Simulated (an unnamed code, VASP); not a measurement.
## One calculation of BaZr2O5, two programs

Contents of INCAR:

```
PREC = Accurate ; ENCUT = 520
EDIFF = 1E-6 ; ISMEAR = 0
SIGMA = 0.1 ; LREAL = False
LASPH = True ; NELM = 100
ALGO = Normal ; ISIF = 2
LWAVE = False ; LCHARG = False
GGA = PE ; NBANDS = 42
```

Contents of KPOINTS:

```
regular mesh
0
Gamma
  4 4 2
```

Contents of POSCAR:

```
BaZr2O5
1.0
    3.9750602682      0.0000000000      0.0000000000
    0.0000000000      3.9750602682      0.0000000000
    0.0000000000      0.0000000000      8.9622083589
Ba Zr O
1 2 5
Direct
    0.0000000000      0.0000000000      0.0000000000
    0.5000000000      0.5000000000      0.2814456408
    0.5000000000      0.5000000000      0.7185543592
    0.0000000000      0.5000000000      0.2057929369
    0.5000000000      0.0000000000      0.2057929369
    0.0000000000      0.5000000000      0.7942070631
    0.5000000000      0.0000000000      0.7942070631
    0.5000000000      0.5000000000      0.5000000000
```

Input for the unnamed code:

```yaml
crystal:
  lattice:
    - [3.9750602682, 0.0, 0.0]
    - [0.0, 3.9750602682, 0.0]
    - [0.0, 0.0, 8.9622083589]
  atoms:
    - { symbol: Ba, position: [0.0, 0.0, 0.0] }
    - { symbol: Zr, position: [0.5, 0.5, 0.2814456408] }
    - { symbol: Zr, position: [0.5, 0.5, 0.7185543592] }
    - { symbol: O, position: [0.0, 0.5, 0.2057929369] }
    - { symbol: O, position: [0.5, 0.0, 0.2057929369] }
    - { symbol: O, position: [0.0, 0.5, 0.7942070631] }
    - { symbol: O, position: [0.5, 0.0, 0.7942070631] }
    - { symbol: O, position: [0.5, 0.5, 0.5] }
basis:
  ecutwfc: 420
kpoints:
  mp_grid: { grid: [4, 4, 2] }
hamiltonian:
  xc: pbe
scf:
  occupations: { method: gaussian, width: 0.1 }
  lower_state_search: "off"
output:
  forces: true
  stress: true
  eigenvalues: true
```

Alike in both runs: task single point; functional PBE; k mesh 4 × 4 × 2; occupations gaussian, width 0.1 eV; no spin polarisation.

```csv
,VASP,unnamed code
version,VASP 6.6.1,unnamed code
potentials or method,"VASP PAW PBE potentials, release 64 (Ba_sv, Zr_sv, O)","scalar-relativistic, plane waves, PAW"
plane-wave cutoff (eV),520,420
valence electrons in the cell,64,64
```

|  | VASP | unnamed code | unnamed code less VASP |
| --- | --- | --- | --- |
| gap on the k mesh at the Fermi level (eV) | 1.58 | 1.68 | +0.100 |
| least direct gap on the mesh (eV) | 1.58 | 1.68 | +0.100 |
| pressure (GPa) | 0.9 | 0.0 | -0.89 |
| traceless stress, the component that is largest in VASP (GPa) | 0.28 | 0.04 | -0.247 |
| rms of the force components (eV/Å) | 0.029 | 0.005 | -0.0243 |

Atom by atom the forces differ by 0.031 eV/Å (rms over components).

Spin-orbit coupling is off throughout.

Run times:

- unnamed code: 5.4 s of wall time on 1 thread of an Arm Neoverse V2, started by `dft run input.yaml --threads 1 --pin off --max-ram 2560MiB --backend cpu --events-out ev --progress --plain --runs-dir out`.

Each run was timed once on a host shared with other jobs, which can slow it. A time includes anything else that the run computed. The unnamed code was a development build.
